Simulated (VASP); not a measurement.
# EuNi3 (Pm-3m) in VASP: notebook

The runs below take EuNi3 through single point, with PBE.

Program: VASP 6.6.1. These are calculated values, not measurements. Logs are shortened: lines on timing, memory, paths and dates and some standing lists are left out, and cuts for length are marked.

## Step 1: The cell of the first run

The structure is cubic, space group Pm-3m (No. 221). The conventional cell has a = 3.809 Å, b = 3.809 Å, c = 3.809 Å, α = 90.00°, β = 90.00°, γ = 90.00°. Within 3.6 Å of Eu (site symmetry m-3m) lie 12 Ni at 2.69 Å. Within 3.6 Å of Ni (site symmetry 4/mmm) lie 4 Eu at 2.69 Å and 8 Ni at 2.69 Å.

## Step 2: Single point, PBE, collinear spin, ferromagnetic start

Contents of INCAR:

```
PREC = Accurate
ENCUT = 520
EDIFF = 1E-6
ISMEAR = -1
SIGMA = 0.05
LREAL = F
LASPH = T
NELM = 150
ALGO = Fast
ISIF = 2
LWAVE = F
LCHARG = T
ISPIN = 2
MAGMOM = 7 1 1 1
LORBIT = 11
LMAXMIX = 6
GGA = PE
LELF = T
LVHAR = T
NBANDS = 36
```

Contents of KPOINTS:

```
regular mesh
0
Gamma
  7 7 7
```

Contents of POSCAR:

```
EuNi3
1.0
    3.8085563421      0.0000000000      0.0000000000
    0.0000000000      3.8085563421      0.0000000000
    0.0000000000      0.0000000000      3.8085563421
Eu Ni
1 3
Direct
    0.0000000000      0.0000000000      0.0000000000
    0.5000000000      0.0000000000      0.5000000000
    0.0000000000      0.5000000000      0.5000000000
    0.5000000000      0.5000000000      0.0000000000
```

Potentials or basis: VASP PAW PBE potentials, release 64 (Eu, Ni).

Launch:

```sh
$ cat potpaw_PBE.64/Eu/POTCAR potpaw_PBE.64/Ni/POTCAR > POTCAR
$ mpirun -np 1 vasp_std > vasp.out
```

OUTCAR:

```text
PREC = Accurate
   ENCUT = 520
   EDIFF = 1E-6
   ISMEAR = -1
   LREAL = F
   LASPH = T
   NELM = 150
   ISIF = 2
   ISPIN = 2
   LORBIT = 11
   GGA = PE

 ion  position               nearest neighbor table
   1  0.000  0.000  0.000-   2 2.69   3 2.69   4 2.69   2 2.69   3 2.69   3 2.69   4 2.69   3 2.69
                             2 2.69   4 2.69   2 2.69   4 2.69
   2  0.500  0.000  0.500-   1 2.69   3 2.69   4 2.69   1 2.69   4 2.69   3 2.69   4 2.69   4 2.69
                             1 2.69   3 2.69   1 2.69   3 2.69
   3  0.000  0.500  0.500-   1 2.69   2 2.69   4 2.69   1 2.69   4 2.69   1 2.69   2 2.69   1 2.69
                             2 2.69   4 2.69   4 2.69   2 2.69
   4  0.500  0.500  0.000-   1 2.69   2 2.69   3 2.69   2 2.69   3 2.69   1 2.69   2 2.69   2 2.69
                             1 2.69   3 2.69   3 2.69   1 2.69

  LATTYP: Found a simple cubic cell.
 ALAT       =     3.8085563421

  Lattice vectors:

 A1 = (   3.8085563421,   0.0000000000,   0.0000000000)
 A2 = (   0.0000000000,   3.8085563421,   0.0000000000)
 A3 = (   0.0000000000,   0.0000000000,   3.8085563421)

Analysis of symmetry for initial positions (statically):
=====================================================================
 Subroutine PRICEL returns:
 Original cell was already a primitive cell.

 Routine SETGRP: Setting up the symmetry group for a
 simple cubic supercell.

 Subroutine GETGRP returns: Found 48 space group operations
 (whereof 48 operations were pure point group operations)
 out of a pool of 48 trial point group operations.

The static configuration has the point symmetry O_h .

Analysis of symmetry for dynamics (positions and initial velocities):
=====================================================================
 Subroutine PRICEL returns:
 Original cell was already a primitive cell.

 Routine SETGRP: Setting up the symmetry group for a
 simple cubic supercell.

 Subroutine GETGRP returns: Found 48 space group operations
 (whereof 48 operations were pure point group operations)
 out of a pool of 48 trial point group operations.

The dynamic configuration has the point symmetry O_h .

Analysis of structural, dynamic, and magnetic symmetry:
=====================================================================
 Subroutine PRICEL returns:
 Original cell was already a primitive cell.

 Routine SETGRP: Setting up the symmetry group for a
 simple cubic supercell.

 Subroutine GETGRP returns: Found 48 space group operations
 (whereof 48 operations were pure point group operations)
 out of a pool of 48 trial point group operations.

The overall configuration has the point symmetry O_h .

 Subroutine INISYM returns: Found 48 space group operations
 (whereof 48 operations are pure point group operations),
 and found     1 'primitive' translations

----------------------------------------------------------------------------------------

                                     Primitive cell

  volume of cell :      55.2435

  direct lattice vectors                    reciprocal lattice vectors
     3.808556342  0.000000000  0.000000000     0.262566681  0.000000000  0.000000000
     0.000000000  3.808556342  0.000000000     0.000000000  0.262566681  0.000000000
     0.000000000  0.000000000  3.808556342     0.000000000  0.000000000  0.262566681

  length of vectors
     3.808556342  3.808556342  3.808556342     0.262566681  0.262566681  0.262566681

  position of ions in fractional coordinates (direct lattice)
     0.000000000  0.000000000  0.000000000
     0.500000000  0.000000000  0.500000000
     0.000000000  0.500000000  0.500000000
     0.500000000  0.500000000  0.000000000

  ion indices of the primitive-cell ions
   primitive index   ion index
                 1           1
                 2           2
                 3           3
                 4           4

----------------------------------------------------------------------------------------

[... 24 lines left out ...]
 Following reciprocal coordinates:
            Coordinates               Weight
  0.000000  0.000000  0.000000      1.000000
  0.142857  0.000000  0.000000      6.000000
  0.285714  0.000000  0.000000      6.000000
  0.428571  0.000000  0.000000      6.000000
  0.142857  0.142857  0.000000     12.000000
  0.285714  0.142857  0.000000     24.000000
[... 12 lines left out ...]
  0.428571  0.428571  0.285714     24.000000
  0.428571  0.428571  0.428571      8.000000
   k-points           NKPTS =     20   k-points in BZ     NKDIM =     20   number of bands    NBANDS=     36
   number of dos      NEDOS =    301   number of ions     NIONS =      4
   total plane-waves  NPLWV =  21952
   dimension x,y,z NGX =    28 NGY =   28 NGZ =   28
   dimension x,y,z NGXF=    56 NGYF=   56 NGZF=   56
   ions per type =               1   3
   NGX,Y,Z   is equivalent  to a cutoff of  12.22, 12.22, 12.22 a.u.
   NGXF,Y,Z  is equivalent  to a cutoff of  24.44, 24.44, 24.44 a.u.
 SYSTEM =  unknown system
   PREC   = accura    normal or accurate (medium, high low for compatibility)
   ISTART =      0    job   : 0-new  1-cont  2-samecut
   ICHARG =      2    charge: 1-file 2-atom 10-const
   ISPIN  =      2    spin polarized calculation?
   LNONCOLLINEAR =      F non collinear calculations
   LSORBIT =      F    spin-orbit coupling
   LASPH  =      T    aspherical Exc in radial PAW
   ENCUT  =  520.0 eV  38.22 Ry    6.18 a.u.   7.08  7.08  7.08*2*pi/ulx,y,z
   NELM   =    150;   NELMIN=  2; NELMDL= -5     # of ELM steps
   EDIFF  = 0.1E-05   stopping-criterion for ELM
   LREAL  =      F    real-space projection
   EDIFFG = 0.1E-04   stopping-criterion for IOM
   NSW    =      0    number of steps for IOM
   IBRION =     -1    ionic relax: 0-MD 1-quasi-New 2-CG
   NFREE  =      0    steps in history (QN), initial steepest desc. (CG)
   ISIF   =      2    stress and relaxation
   ISYM   =      2    0-nonsym 1-usesym 2-fastsym
   POTIM  = 0.5000    time-step for ionic-motion
   TEBEG  =    0.0;   TEEND  =   0.0 temperature during run
   PSTRESS=    0.0 pullay stress
   NELECT =      47.0000    total number of electrons
   NUPDOWN=      -1.0000    fix difference up-down
   EMIN   =  10.00;   EMAX   =-10.00  energy-range for DOS
   EFERMI =   0.00;   METHOD = LEGACY
   ISMEAR =    -1;   SIGMA  =   0.05  broadening in eV -4-tet -1-fermi 0-gaus
   EFERMI_NEDOS =   21; number of points for ismear=-14 and -15
   IALGO  =     68    algorithm
   IMIX   =      4    mixing-type and parameters
     AMIX     =   0.40;   BMIX     =  1.00
     AMIX_MAG =   1.60;   BMIX_MAG =  1.00
  volume/ion in A,a.u.               =      13.81        93.20
  Fermi-wavevector in a.u.,A,eV,Ry     =   1.551245  2.931428 32.740530  2.406361
  Thomas-Fermi vector in A             =   2.655792
   LORBIT       =     11    0 simple, 1 ext, 2 COOP (PROOUT), +10 PAW based schemes
   GGA     = PE    functional components
   LHFCALC =     F    Hartree Fock is set to
   AEXX    =    0.0000 exact exchange contribution
   IVDW    =     0    specifies the selected vdW correction
   LEPSILON=     F    determine dielectric tensor
   LRPA    =     F    only Hartree local field effects (RPA)
 spin polarized calculation
 RMM-DIIS sequential band-by-band and
  energy-cutoff  :      520.00
  volume of cell :       55.24
 maximum number of plane-waves:      1503
   NGX = 15   NGY = 15   NGZ = 15

 number of electron      47.0000000 magnetization      10.0000000

 number of electron      47.0000076 magnetization       5.9370592

 Free energy of the ion-electron system (eV)
  ---------------------------------------------------
  ext. energy  EPLUGINS =         0.00000000
  ---------------------------------------------------
  free energy    TOTEN  =       -27.40140448 eV

  energy without entropy =      -27.32224853  energy(sigma->0) =      -27.36182650

 E-fermi :   7.1060     XC(G=0): -12.6468

 val. band max:        7.0960661609   @ k =   0.4286   0.1429   0.0000
 cond. band min:       7.1094458461   @ k =   0.2857   0.2857   0.1429
 fundamental gap:      0.0133796852
 Fermi energy:         7.1059537941

 spin component 1

 k-point     1 :       0.0000    0.0000    0.0000
  band No.  band energies     occupation
      1     -33.5944      1.00000
      2     -12.2597      1.00000
      3     -12.2597      1.00000
      4     -12.2597      1.00000
      5       0.1125      1.00000
      6       3.1251      1.00000
[... 749 lines left out ...]
     34      14.5245      0.00000
     35      14.5248      0.00000
 Fermi energy:         7.1059537941

 spin component 2

 k-point     1 :       0.0000    0.0000    0.0000
  band No.  band energies     occupation
      1     -30.7212      1.00000
      2     -10.2112      1.00000
      3     -10.2112      1.00000
      4     -10.2112      1.00000
      5       0.3456      1.00000
      6       3.2320      1.00000
[... 749 lines left out ...]
     34      15.5939      0.00000
     35      16.3673      0.00000
 [bands above 35 left out]

------------------------ aborting loop because EDIFF is reached ----------------------------------------

  FORCE on cell =-STRESS in cart. coord.  units (eV):
  Direction    XX          YY          ZZ          XY          YZ          ZX
  --------------------------------------------------------------------------------------
  -------------------------------------------------------------------------------------
  Total        3.1830300      3.1830300      3.1830300      0.0000000     -0.0000000      0.0000000
  in kB       92.3145513     92.3145513     92.3145513      0.0000000     -0.0000000      0.0000000
  external PRESSURE =      92.3145513 kB  Pullay stress =       0.0000000 kB

 VOLUME and BASIS-vectors are now :
 -----------------------------------------------------------------------------
  energy-cutoff  :      520.00
  volume of cell :       55.24
      direct lattice vectors                 reciprocal lattice vectors
     3.808556342  0.000000000  0.000000000     0.262566681  0.000000000  0.000000000
     0.000000000  3.808556342  0.000000000     0.000000000  0.262566681  0.000000000
     0.000000000  0.000000000  3.808556342     0.000000000  0.000000000  0.262566681

 POSITION                                       TOTAL-FORCE (eV/Angst)
 -----------------------------------------------------------------------------------
      0.00000      0.00000      0.00000         0.000000      0.000000      0.000000
      1.90428      0.00000      1.90428         0.000000      0.000000      0.000000
      0.00000      1.90428      1.90428         0.000000      0.000000      0.000000
      1.90428      1.90428      0.00000         0.000000      0.000000      0.000000
 -----------------------------------------------------------------------------------
    total drift:                                0.000000      0.000000      0.000000

  FREE ENERGIE OF THE ION-ELECTRON SYSTEM (eV)
  ---------------------------------------------------
  free  energy   TOTEN  =       -27.4014044767 eV

  energy  without entropy=      -27.3222485289  energy(sigma->0) =      -27.36182650

 total charge

# of ion       s       p       d       f       tot
--------------------------------------------------
    1        2.107   5.709   0.827   6.367  15.010
    2        0.491   0.352   8.422   0.000   9.265
    3        0.491   0.352   8.422   0.000   9.265
    4        0.491   0.352   8.422   0.000   9.265
--------------------------------------------------
tot          3.579   6.765  26.093   6.367  42.804

 magnetization (x)

# of ion       s       p       d       f       tot
--------------------------------------------------
    1        0.002  -0.076   0.141   6.205   6.272
    2        0.007   0.019  -0.232   0.000  -0.205
    3        0.007   0.019  -0.232   0.000  -0.205
    4        0.007   0.019  -0.232   0.000  -0.205
--------------------------------------------------
tot          0.023  -0.018  -0.554   6.205   5.656
```

It took 2.7 min on 1 thread of Intel Xeon 6975P-C (Granite Rapids), shared host; peak memory 0.22 GiB.

What came out:

```
Free energy                                           : -27.4014 eV
Pressure                                              : 9.2 GPa
Net moment                                            : 5.94 μB per cell
Site moments                                          : Eu +6.27; Ni -0.20 μB
Valence electrons inside the program's atomic spheres : Eu 15.01; Ni 9.27
```

Levels at points of the mesh, in eV from the Fermi level:
Spin up:
```
           k point  band 22  band 23  band 24  band 25  band 26  band 27  band 28  band 29  band 30  band 31
(0.00, 0.00, 0.00)    -0.44    -0.44    -0.19     0.11     0.11     0.11     2.99     2.99     3.85     3.85
```
Spin down:
```
           k point  band 18  band 19  band 20  band 21  band 22  band 23
(0.00, 0.00, 0.00)    -0.16    -0.16    -0.16     3.05     3.05     3.05
```

Caveat: spin-orbit coupling is left out, which moves the levels of the heavy elements; without U or exact exchange the f levels are misplaced, which can close gaps and shift moments and volumes.

## Step 3: Single point, PBE, collinear spin, ferromagnetic start

This run uses another cell than the first one, of 14.10 Å³/atom, 1.021 times its volume.

INCAR: that of step 2 with these lines changed.

```diff
@@ -2,3 +2,3 @@
 ENCUT = 520
-EDIFF = 1E-6
+EDIFF = 1E-7
 ISMEAR = -1
@@ -8,3 +8,3 @@
 NELM = 150
-ALGO = Fast
+ALGO = Normal
 ISIF = 2
```

Contents of KPOINTS:

```
Automatic mesh
0
Gamma
  7 7 7
```

Contents of POSCAR:

```
EuNi3
1.0
    3.8353780452      0.0000000000      0.0000000000
    0.0000000000      3.8353780452      0.0000000000
    0.0000000000      0.0000000000      3.8353780452
Eu Ni
1 3
Direct
    0.0000000000      0.0000000000      0.0000000000
    0.5000000000      0.0000000000      0.5000000000
    0.0000000000      0.5000000000      0.5000000000
    0.5000000000      0.5000000000      0.0000000000
```

Potentials or basis: VASP PAW PBE potentials, release 64 (Eu, Ni).

Launch:

```sh
$ cat potpaw_PBE.64/Eu/POTCAR potpaw_PBE.64/Ni/POTCAR > POTCAR
$ mpirun -np 1 vasp_std > vasp.out
```

Wall time 2.3 min (1 thread of Oxide Virtual Turin-like, shared host); peak memory 0.21 GiB.

The run converged. Its results:

- Free energy: -27.4588 eV
- Pressure: 6.4 GPa
- Net moment: 5.94 μB per cell
- Site moments: Eu +6.28; Ni -0.21 μB
- Valence electrons inside the program's atomic spheres: Eu 14.98; Ni 9.24

Levels at points of the mesh, in eV from the Fermi level:
Spin up:
```
           k point  band 24  band 25  band 26  band 27  band 28  band 29
(0.00, 0.00, 0.00)    -0.18     0.11     0.11     0.11     2.94     2.94
```
Spin down:
```tsv
k point	band 17	band 18	band 19	band 20	band 21	band 22	band 23	band 24
(0.00, 0.00, 0.00)	-0.39	-0.17	-0.17	-0.17	3.04	3.04	3.04	3.16
```

Caveat: spin-orbit coupling is left out, which moves the levels of the heavy elements; without U or exact exchange the f levels are misplaced, which can close gaps and shift moments and volumes.
